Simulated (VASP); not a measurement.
# SiGe (P6_3mc) in VASP: single point with LDA

Aim: the single point of SiGe with LDA.

Program: VASP 6.6.1. These are calculated values, not measurements. Logs are shortened: lines on timing, memory, paths and dates and some standing lists are left out, and cuts for length are marked.

**1. The cell of the first run**

It takes space group P6_3mc (No. 186, hexagonal). The conventional cell has a = 3.763 Å, b = 3.763 Å, c = 6.219 Å, α = 90.00°, β = 90.00°, γ = 120.00°. Within 3.0 Å of Si (site symmetry 3m) lie 4 Ge at 2.26 to 2.47 Å. Ge (site symmetry 3m) has 4 Si at 2.26 to 2.47 Å within 3.0 Å.

**2. Single point, LDA**

File INCAR:

```
SYSTEM = SiGe
PREC = Accurate ; ENCUT = 500
EDIFF = 1E-6 ; ISMEAR = 0
SIGMA = 0.03 ; LREAL = .False.
LASPH = .True. ; NELM = 120
ALGO = Normal ; ISIF = 2
LWAVE = .False. ; LCHARG = .False.
NBANDS = 26 ; GGA_COMPAT = .False.
```

File KPOINTS:

```
regular mesh
0
Gamma
  12 12 6
  0 0 0
```

File POSCAR:

```
SiGe
1.0
    3.7634436583      0.0000000000      0.0000000000
   -1.8817218292      3.2592378138      0.0000000000
    0.0000000000      0.0000000000      6.2194898057
Si Ge
2 2
Direct
    0.6666666667      0.3333333333      0.8745031008
    0.3333333333      0.6666666667      0.3745031008
    0.6666666667      0.3333333333      0.4770391519
    0.3333333333      0.6666666667     -0.0229608481
```

Potentials or basis: VASP PAW LDA potentials, release 64 (Si, Ge_d).

Started as:

```
cat potpaw_LDA.64/Si/POTCAR potpaw_LDA.64/Ge_d/POTCAR > POTCAR
mpirun -np 1 vasp_std > vasp.out
```

OUTCAR:

```text
SYSTEM = SiGe
   PREC = Accurate
   ENCUT = 500
   EDIFF = 1E-6
   ISMEAR = 0
   LREAL = .False.
   LASPH = .True.
   NELM = 120
   ISIF = 2

 ion  position               nearest neighbor table
   1  0.667  0.333  0.875-   4 2.26   4 2.26   4 2.26   3 2.47
   2  0.333  0.667  0.375-   3 2.26   3 2.26   3 2.26   4 2.47
   3  0.667  0.333  0.477-   2 2.26   2 2.26   2 2.26   1 2.47
   4  0.333  0.667  0.977-   1 2.26   1 2.26   1 2.26   2 2.47

  LATTYP: Found a hexagonal cell.
 ALAT       =     3.7634436583
 C/A-ratio  =     1.6526060625

  Lattice vectors:

 A1 = (   3.7634436583,   0.0000000000,   0.0000000000)
 A2 = (  -1.8817218292,   3.2592378138,   0.0000000000)
 A3 = (   0.0000000000,   0.0000000000,   6.2194898057)

Analysis of symmetry for initial positions (statically):
=====================================================================
 Subroutine PRICEL returns:
 Original cell was already a primitive cell.

 Routine SETGRP: Setting up the symmetry group for a
 hexagonal supercell.

 Subroutine GETGRP returns: Found 12 space group operations
 (whereof  6 operations were pure point group operations)
 out of a pool of 24 trial point group operations.

The static configuration has the point symmetry C_3v.
 The point group associated with its full space group is C_6v.

Analysis of symmetry for dynamics (positions and initial velocities):
=====================================================================
 Subroutine PRICEL returns:
 Original cell was already a primitive cell.

 Routine SETGRP: Setting up the symmetry group for a
 hexagonal supercell.

 Subroutine GETGRP returns: Found 12 space group operations
 (whereof  6 operations were pure point group operations)
 out of a pool of 24 trial point group operations.

The dynamic configuration has the point symmetry C_3v.
 The point group associated with its full space group is C_6v.

 Subroutine INISYM returns: Found 12 space group operations
 (whereof  6 operations are pure point group operations),
 and found     1 'primitive' translations

----------------------------------------------------------------------------------------

                                     Primitive cell

  volume of cell :      76.2880

  direct lattice vectors                    reciprocal lattice vectors
     3.763443658  0.000000000  0.000000000     0.265714088  0.153410100  0.000000000
    -1.881721829  3.259237814  0.000000000     0.000000000  0.306820201  0.000000000
     0.000000000  0.000000000  6.219489806     0.000000000  0.000000000  0.160784893

  length of vectors
     3.763443658  3.763443658  6.219489806     0.306820201  0.306820201  0.160784893

  position of ions in fractional coordinates (direct lattice)
     0.666666667  0.333333333  0.874503101
     0.333333333  0.666666667  0.374503101
     0.666666667  0.333333333  0.477039152
     0.333333333  0.666666667  0.977039152

  ion indices of the primitive-cell ions
   primitive index   ion index
                 1           1
                 2           2
                 3           3
                 4           4

----------------------------------------------------------------------------------------

 KPOINTS: regular mesh

Automatic generation of k-mesh.
 Grid dimensions read from file:
 generate k-points for:   12   12    6

 Generating k-lattice:

  Cartesian coordinates                     Fractional coordinates (reciprocal lattice)
     0.022142841  0.012784175  0.000000000     0.083333333  0.000000000  0.000000000
     0.000000000  0.025568350  0.000000000     0.000000000  0.083333333  0.000000000
     0.000000000  0.000000000  0.026797482     0.000000000  0.000000000  0.166666667

  Length of vectors
     0.025568350  0.025568350  0.026797482

  Shift w.r.t. Gamma in fractional coordinates (k-lattice)
     0.000000000  0.000000000  0.000000000

 Subroutine IBZKPT returns following result:
 ===========================================

 Found     76 irreducible k-points:

 Following reciprocal coordinates:
            Coordinates               Weight
  0.000000  0.000000  0.000000      1.000000
  0.083333 -0.000000  0.000000      6.000000
  0.166667  0.000000  0.000000      6.000000
  0.250000  0.000000  0.000000      6.000000
  0.333333 -0.000000  0.000000      6.000000
  0.416667 -0.000000  0.000000      6.000000
[... 16 lines left out ...]
  0.250000  0.000000  0.166667     12.000000
  0.333333 -0.000000  0.166667     12.000000
 [... further k-points ...]
   k-points           NKPTS =     76   k-points in BZ     NKDIM =     76   number of bands    NBANDS=     26
   number of dos      NEDOS =    301   number of ions     NIONS =      4
   total plane-waves  NPLWV =  37632
   dimension x,y,z NGX =    28 NGY =   28 NGZ =   48
   dimension x,y,z NGXF=    56 NGYF=   56 NGZF=   96
   ions per type =               2   2
   NGX,Y,Z   is equivalent  to a cutoff of  12.37, 12.37, 12.83 a.u.
   NGXF,Y,Z  is equivalent  to a cutoff of  24.74, 24.74, 25.66 a.u.
 SYSTEM =  SiGe
   PREC   = accura    normal or accurate (medium, high low for compatibility)
   ISTART =      0    job   : 0-new  1-cont  2-samecut
   ICHARG =      2    charge: 1-file 2-atom 10-const
   ISPIN  =      1    spin polarized calculation?
   LNONCOLLINEAR =      F non collinear calculations
   LSORBIT =      F    spin-orbit coupling
   LASPH  =      T    aspherical Exc in radial PAW
   ENCUT  =  500.0 eV  36.75 Ry    6.06 a.u.   6.86  6.86 11.34*2*pi/ulx,y,z
   NELM   =    120;   NELMIN=  2; NELMDL= -5     # of ELM steps
   EDIFF  = 0.1E-05   stopping-criterion for ELM
   LREAL  =      F    real-space projection
   EDIFFG = 0.1E-04   stopping-criterion for IOM
   NSW    =      0    number of steps for IOM
   IBRION =     -1    ionic relax: 0-MD 1-quasi-New 2-CG
   NFREE  =      0    steps in history (QN), initial steepest desc. (CG)
   ISIF   =      2    stress and relaxation
   ISYM   =      2    0-nonsym 1-usesym 2-fastsym
   POTIM  = 0.5000    time-step for ionic-motion
   TEBEG  =    0.0;   TEEND  =   0.0 temperature during run
   PSTRESS=    0.0 pullay stress
   NELECT =      36.0000    total number of electrons
   NUPDOWN=      -1.0000    fix difference up-down
   EMIN   =  10.00;   EMAX   =-10.00  energy-range for DOS
   EFERMI =   0.00;   METHOD = LEGACY
   ISMEAR =     0;   SIGMA  =   0.03  broadening in eV -4-tet -1-fermi 0-gaus
   EFERMI_NEDOS =   21; number of points for ismear=-14 and -15
   IALGO  =     38    algorithm
   IMIX   =      4    mixing-type and parameters
     AMIX     =   0.40;   BMIX     =  1.00
     AMIX_MAG =   1.60;   BMIX_MAG =  1.00
  volume/ion in A,a.u.               =      19.07       128.70
  Fermi-wavevector in a.u.,A,eV,Ry     =   1.274550  2.408551 22.102365  1.624478
  Thomas-Fermi vector in A             =   2.407312
   LORBIT       =      0    0 simple, 1 ext, 2 COOP (PROOUT), +10 PAW based schemes
   GGA     = CA    functional components
   LHFCALC =     F    Hartree Fock is set to
   AEXX    =    0.0000 exact exchange contribution
   IVDW    =     0    specifies the selected vdW correction
   LEPSILON=     F    determine dielectric tensor
   LRPA    =     F    only Hartree local field effects (RPA)
 non-spin polarized calculation
 Gauss-broadening in eV      SIGMA  =   0.03
  energy-cutoff  :      500.00
  volume of cell :       76.29
 maximum number of plane-waves:      1954
 NGX is ok and might be reduce to    28

 number of electron      36.0000003 magnetization

 Free energy of the ion-electron system (eV)
  ---------------------------------------------------
  ext. energy  EPLUGINS =         0.00000000
  ---------------------------------------------------
  free energy    TOTEN  =       -21.77425154 eV

  energy without entropy =      -21.77403783  energy(sigma->0) =      -21.77414468

 E-fermi :   6.7119     XC(G=0): -10.4523

 val. band max:        6.6215807741   @ k =   0.5000   0.0000   0.0000
 cond. band min:       6.7195469729   @ k =   0.5000   0.0000   0.1667
 fundamental gap:      0.0979661988
 Fermi energy:         6.7119130863

 k-point     1 :       0.0000    0.0000    0.0000
  band No.  band energies     occupation
      1     -18.2351      2.00000
      2     -18.2351      2.00000
      3     -18.2326      2.00000
      4     -18.2326      2.00000
      5     -18.2247      2.00000
      6     -18.2231      2.00000
[... 18 lines left out ...]
     25      10.8004      0.00000
     26      13.3205      0.00000

 k-point     2 :       0.0833   -0.0000    0.0000
  band No.  band energies     occupation
      1     -18.2354      2.00000
      2     -18.2343      2.00000
      3     -18.2335      2.00000
      4     -18.2317      2.00000
      5     -18.2234      2.00000
      6     -18.2224      2.00000
[... 18 lines left out ...]
     25      11.1477      0.00000
     26      12.6529      0.00000

 k-point     3 :       0.1667    0.0000    0.0000
  band No.  band energies     occupation
      1     -18.2365      2.00000
      2     -18.2351      2.00000
      3     -18.2321      2.00000
      4     -18.2294      2.00000
      5     -18.2209      2.00000
      6     -18.2199      2.00000
[... 18 lines left out ...]
     25      12.0521      0.00000
     26      12.2199      0.00000

 k-point     4 :       0.2500    0.0000    0.0000
  band No.  band energies     occupation
      1     -18.2387      2.00000
      2     -18.2363      2.00000
      3     -18.2293      2.00000
      4     -18.2263      2.00000
      5     -18.2185      2.00000
      6     -18.2162      2.00000
[... 18 lines left out ...]
     25      13.0556      0.00000
     26      13.3418      0.00000
[... 496 lines left out ...]
      1     -18.2364      2.00000
      2     -18.2352      2.00000
      3     -18.2319      2.00000
      4     -18.2296      2.00000
      5     -18.2209      2.00000
      6     -18.2201      2.00000
[... 18 lines left out ...]
     25      12.0324      0.00000
     26      12.4893      0.00000

 k-point    23 :       0.2500    0.0000    0.1667
  band No.  band energies     occupation
      1     -18.2385      2.00000
      2     -18.2365      2.00000
      3     -18.2291      2.00000
      4     -18.2265      2.00000
      5     -18.2185      2.00000
      6     -18.2165      2.00000
[... 18 lines left out ...]
     25      13.0364      0.00000
     26      13.3319      0.00000

 k-point    24 :       0.3333   -0.0000    0.1667
  band No.  band energies     occupation
      1     -18.2405      2.00000
      2     -18.2376      2.00000
      3     -18.2264      2.00000
      4     -18.2235      2.00000
      5     -18.2162      2.00000
      6     -18.2131      2.00000
[... 18 lines left out ...]
     25      13.9629      0.00000
     26      14.1665      0.00000

 [... further k-points ...]
[... 5 lines left out ...]
  --------------------------------------------------------------------------------------
  -------------------------------------------------------------------------------------
  Total        6.4015673      6.4015673      0.9046730     -0.0000000      0.0000000     -0.0000000
  in kB      134.4437653    134.4437653     18.9996673     -0.0000000      0.0000000     -0.0000000
  external PRESSURE =      95.9623993 kB  Pullay stress =       0.0000000 kB

 VOLUME and BASIS-vectors are now :
 -----------------------------------------------------------------------------
  energy-cutoff  :      500.00
  volume of cell :       76.29
      direct lattice vectors                 reciprocal lattice vectors
     3.763443658  0.000000000  0.000000000     0.265714088  0.153410100  0.000000000
    -1.881721829  3.259237814  0.000000000     0.000000000  0.306820201  0.000000000
     0.000000000  0.000000000  6.219489806     0.000000000  0.000000000  0.160784893

 POSITION                                       TOTAL-FORCE (eV/Angst)
 -----------------------------------------------------------------------------------
      1.88172      1.08641      5.43896         0.000000      0.000000     -1.655711
     -0.00000      2.17283      2.32922        -0.000000      0.000000     -1.655711
      1.88172      1.08641      2.96694        -0.000000      0.000000      1.655711
     -0.00000      2.17283      6.07669         0.000000     -0.000000      1.655711
 -----------------------------------------------------------------------------------
    total drift:                                0.000000      0.000001      0.003135

  FREE ENERGIE OF THE ION-ELECTRON SYSTEM (eV)
  ---------------------------------------------------
  free  energy   TOTEN  =       -21.7742515421 eV

  energy  without entropy=      -21.7740378274  energy(sigma->0) =      -21.77414468
```

Wall time 2.1 min (1 thread of Intel Xeon 8481C, shared host); peak memory 0.24 GiB.

What came out:

```
Free energy            : -21.7743 eV
Pressure               : 9.6 GPa
Largest force          : 1.656 eV/Å
Band gap on the k mesh : zero (bands 18 and 19 overlap by 0.44 eV)
```

Forces in eV/Å, atoms in the order of the input:
```
Si   0.000  0.000 -1.656
Si   0.000  0.000 -1.656
Ge   0.000  0.000  1.656
Ge   0.000  0.000  1.656
```

Stress tensor (GPa, compression positive):
```
13.44  0.00  0.00
 0.00 13.44  0.00
 0.00  0.00  1.90
```

Caveat: the stress differs along the axes, from 2 to 13 GPa; semilocal functionals underestimate gaps, and a narrow one can read as zero; forces of over 1 eV/Å act on the atoms, so gaps and moduli don't describe the material at rest.

The gap in the log of VASP goes by the Fermi energy; the results here count the filled bands.